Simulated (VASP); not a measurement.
# B8N7 (a cell with a defect) in VASP: further runs, part 2 of 2

VASP 6.6.1.

## Step 3: Single point, PBE

Input file INCAR:

```
ALGO = Normal
EDIFF = 1E-7
ENCUT = 520
GGA = PE
ISIF = 2
ISMEAR = 0
LASPH = T
LCHARG = F
LREAL = Auto
LWAVE = F
NBANDS = 42
NELECT = 56.0
NELM = 60
PREC = Accurate
SIGMA = 0.05
```

Input file KPOINTS:

```
k-points
0
Gamma
  6 6 6
```

Input file POSCAR:

```
B8N7
1.0
   -1.2770455854     -2.2119078376     -4.2240394007
   -1.2770455854     -2.2119078376      4.2240394007
   -2.5540911709      4.4238156750      0.0000000000
B N
8 7
Direct
    0.6667526990      0.6665806343      0.8333333333
    0.6667526990      0.6665806343      0.3333333333
    0.1667526990      0.1665806343      0.8333333333
    0.1667526990      0.1665806343      0.3333333333
    0.0834193657      0.5832473010      0.1666666667
    0.0834193657      0.5832473010      0.6666666667
    0.5834193657      0.0832473010      0.1666666667
    0.5834193657      0.0832473010      0.6666666667
    0.8540806343      0.4792526990      0.6458333333
    0.3540806343      0.9792526990      0.8333333333
    0.3540806343      0.9792526990      0.3333333333
    0.2707473010      0.3959193657      0.1666666667
    0.2707473010      0.3959193657      0.6666666667
    0.7707473010      0.8959193657      0.1666666667
    0.7707473010      0.8959193657      0.6666666667
```

Potentials or basis: VASP PAW PBE potentials, release 64 (B, N).

The run is started by

```
$ cat potpaw_PBE.64/B/POTCAR potpaw_PBE.64/N/POTCAR > POTCAR
$ mpirun -np 1 vasp_std > vasp.out
```

OUTCAR:

```text
EDIFF = 1E-7
   ENCUT = 520
   GGA = PE
   ISIF = 2
   ISMEAR = 0
   LASPH = T
   LREAL = Auto
   NELECT = 56.0
   NELM = 60
   PREC = Accurate

 ion  position               nearest neighbor table
   1  0.667  0.667  0.833-  15 1.57  13 1.57  14 1.57   9 1.85
   2  0.667  0.667  0.333-  14 1.57  12 1.57  15 1.57
   3  0.167  0.167  0.833-  13 1.57  15 1.57  12 1.57  10 1.58
   4  0.167  0.167  0.333-  12 1.57  14 1.57  13 1.57  11 1.58
   5  0.083  0.583  0.167-  11 1.57  12 1.58
   6  0.083  0.583  0.667-   9 0.96  10 1.57  13 1.58
   7  0.583  0.083  0.167-  11 1.57  10 1.57  14 1.58
   8  0.583  0.083  0.667-  10 1.57  11 1.57  15 1.58   9 1.84
   9  0.854  0.479  0.646-   6 0.96   8 1.84   1 1.85
  10  0.354  0.979  0.833-   8 1.57   6 1.57   7 1.57   3 1.58
  11  0.354  0.979  0.333-   7 1.57   5 1.57   8 1.57   4 1.58
  12  0.271  0.396  0.167-   4 1.57   2 1.57   3 1.57   5 1.58
  13  0.271  0.396  0.667-   3 1.57   1 1.57   4 1.57   6 1.58
  14  0.771  0.896  0.167-   2 1.57   4 1.57   1 1.57   7 1.58
  15  0.771  0.896  0.667-   1 1.57   3 1.57   2 1.57   8 1.58

 -----------------------------------------------------------------------------
|                                                                             |
|           W    W    AA    RRRRR   N    N  II  N    N   GGGG   !!!           |
|           W    W   A  A   R    R  NN   N  II  NN   N  G    G  !!!           |
|           W    W  A    A  R    R  N N  N  II  N N  N  G       !!!           |
|           W WW W  AAAAAA  RRRRR   N  N N  II  N  N N  G  GGG   !            |
|           WW  WW  A    A  R   R   N   NN  II  N   NN  G    G                |
|           W    W  A    A  R    R  N    N  II  N    N   GGGG   !!!           |
|                                                                             |
|     The distance between some ions is very small. Please check the          |
|     nearest-neighbor list in the OUTCAR file.                               |
|     I HOPE YOU KNOW WHAT YOU ARE DOING!                                     |
[... 209 lines left out ...]
  ext. energy  EPLUGINS =         0.00000000
  ---------------------------------------------------
  free energy    TOTEN  =      -131.24803573 eV

  energy without entropy =     -131.24624166  energy(sigma->0) =     -131.24713870

 E-fermi :   5.9623     XC(G=0): -12.1256

 val. band max:        5.9585079066   @ k =   0.0000   0.0000   0.5000
 cond. band min:       5.9659690465   @ k =   0.0000   0.0000   0.0000
 fundamental gap:      0.0074611399
 Fermi energy:         5.9622643722

 k-point     1 :       0.0000    0.0000    0.0000
  band No.  band energies     occupation
      1     -13.0420      2.00000
      2     -10.2898      2.00000
      3      -9.1588      2.00000
      4      -9.1061      2.00000
      5      -8.6172      2.00000
      6      -8.2647      2.00000
[... 1021 lines left out ...]
     39      15.6558      0.00000
     40      16.0752      0.00000

 [... further k-points ...]

 [bands above 40 left out]

------------------------ aborting loop because EDIFF is reached ----------------------------------------

  FORCE on cell =-STRESS in cart. coord.  units (eV):
  Direction    XX          YY          ZZ          XY          YZ          ZX
  --------------------------------------------------------------------------------------
  -------------------------------------------------------------------------------------
  Total      -15.0114819     -7.2322094    -18.4651142     21.4731405     22.3793757     19.0637918
  in kB     -251.9664829   -121.3920376   -309.9354150    360.4248892    375.6359709    319.9841702
  external PRESSURE =    -227.7646451 kB  Pullay stress =       0.0000000 kB

 VOLUME and BASIS-vectors are now :
 -----------------------------------------------------------------------------
  energy-cutoff  :      520.00
  volume of cell :       95.45
      direct lattice vectors                 reciprocal lattice vectors
    -1.277045585 -2.211907838 -4.224039401    -0.195764351 -0.113024601 -0.118370108
    -1.277045585 -2.211907838  4.224039401    -0.195764351 -0.113024601  0.118370108
    -2.554091171  4.423815675  0.000000000    -0.195764351  0.113024601  0.000000000

 POSITION                                       TOTAL-FORCE (eV/Angst)
 -----------------------------------------------------------------------------------
     -3.83114      0.73730     -0.00073         1.609405     -1.468416      2.407066
     -2.55409     -1.47461     -0.00073        -0.722985      0.140368      4.788473
     -2.55409      2.94921     -0.00073         0.691482      0.112664      0.621530
     -1.27705      0.73730     -0.00073        -0.237672      0.327133      0.410914
     -1.27705     -0.73730      2.11129        -2.885240     -1.744155     -3.187254
     -2.55409      1.47461      2.11129       -33.519063    -43.400131    -38.263297
     -1.27705     -0.73730     -2.11275         3.715377      1.631528     -1.619046
     -2.55409      1.47461     -2.11275         2.282049     -0.444968     -1.208323
     -3.35224     -0.09216     -1.58329        31.048452     48.059735     36.678134
     -3.83114      0.73730      2.64075        -3.563177     -2.460254      0.939140
     -2.55409     -1.47461      2.64075         2.650389      0.935726      0.929172
     -1.27705     -0.73730      0.52873         0.496181      0.277581      0.809280
     -2.55409      1.47461      0.52873        -0.582514     -0.875613     -1.606074
     -2.55409     -2.94921      0.52873        -0.418527     -0.099611     -1.934312
     -3.83114     -0.73730      0.52873        -0.564157     -0.991587      0.234598
 -----------------------------------------------------------------------------------
    total drift:                               -0.001300      0.001447      0.003578

  FREE ENERGIE OF THE ION-ELECTRON SYSTEM (eV)
  ---------------------------------------------------
  free  energy   TOTEN  =      -131.2480357317 eV

  energy  without entropy=     -131.2462416610  energy(sigma->0) =     -131.24713870
```

Run time: 31 min. Hardware: 1 thread of Intel Xeon 8259CL, shared host; peak memory 0.43 GiB.

What came out:

```
Free energy   : -131.2480 eV
Largest force : 67.963 eV/Å
```

Forces on the atoms (eV/Å):
```
B     1.609  -1.468   2.407
B    -0.723   0.140   4.788
B     0.691   0.113   0.622
B    -0.238   0.327   0.411
B    -2.885  -1.744  -3.187
B   -33.519 -43.400 -38.263
B     3.715   1.632  -1.619
B     2.282  -0.445  -1.208
N    31.048  48.060  36.678
N    -3.563  -2.460   0.939
N     2.650   0.936   0.929
N     0.496   0.278   0.809
N    -0.583  -0.876  -1.606
N    -0.419  -0.100  -1.934
N    -0.564  -0.992   0.235
```

Levels at points of the mesh, in eV from the Fermi level:
| k point | band 25 | band 26 | band 27 | band 28 | band 29 | band 30 | band 31 | band 32 |
| --- | --- | --- | --- | --- | --- | --- | --- | --- |
| (0.00, 0.00, 0.00) | -1.29 | -0.87 | 0.00 | 0.13 | 0.81 | 3.86 | 4.16 | 5.60 |
| (0.50, 0.00, 0.00) | -1.52 | -1.43 | -0.73 | -0.23 | -0.09 | 2.44 | 3.84 | 4.77 |
| (0.00, 0.50, 0.50) | -1.55 | -1.45 | -1.07 | -0.92 | 0.65 | 2.37 | 3.86 | 4.81 |
| (0.00, 0.50, 0.00) | -1.52 | -1.32 | -1.03 | -0.59 | -0.22 | 2.40 | 4.10 | 4.53 |
| (0.50, 0.00, 0.50) | -1.84 | -1.56 | -1.20 | -0.15 | 0.59 | 2.39 | 3.91 | 4.87 |
| (0.50, 0.50, 0.00) | -1.23 | -0.98 | -0.10 | -0.03 | 0.30 | 3.02 | 3.69 | 5.45 |
| (0.00, 0.00, 0.50) | -1.53 | -1.42 | -1.09 | 0.00 | 0.87 | 2.34 | 4.92 | 5.23 |
| (0.50, 0.50, 0.50) | -2.33 | -1.71 | -1.35 | -1.04 | 1.04 | 1.81 | 3.23 | 4.61 |

Caveat: the cell carries a net charge on a neutralising background, which shifts energy and pressure; the cell differs from its parent crystal (atoms taken out, atom 9 moved 0.625 of the way to it and +0.000 Å across, host rigid); the cell is charged against a uniform background, so pressure and absolute levels hang on convention; atoms lie so close that the PAW spheres overlap strongly, which falsifies energies and pressures.
